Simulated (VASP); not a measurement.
MgO, 2 atoms in the cell. The cell holds a slab with vacuum, 2 atoms: a = 3.349 Å, b = 3.349 Å, c = 28.000 Å, α = 90.00°, β = 90.00°, γ = 120.00°. 

| Property | Result |
| --- | --- |
| Program | VASP 6.6.1 |
| Task | single point |
| Functional | PBE |
| Potentials or basis | VASP PAW PBE potentials, release 64 (Mg, O) |
| Cutoff | 520 eV |
| k mesh | 9 × 9 × 1 |
| Occupations | gaussian, width 0.02 eV |
| Spin | no spin polarisation |
| Dipole correction | yes |
| Further INCAR settings | ALGO = Normal; EDIFF = 1e-06; NBANDS = 11; NELMDL = -8 |

Potentials or basis: VASP PAW PBE potentials, release 64 (Mg, O).

Run with:

```console
$ cat potpaw_PBE.64/Mg/POTCAR potpaw_PBE.64/O/POTCAR > POTCAR
$ mpirun -np 1 vasp_std > vasp.out
```

Hardware: 1 thread of Intel Xeon 8481C, with other jobs on the host.

Question: How long does it take, and how much memory?

Answer: Run time: 3.2 min on 1 thread of Intel Xeon 8481C, with other jobs on the host, peak memory 0.42 GiB. Counts: scf iterations 27, k points 12.
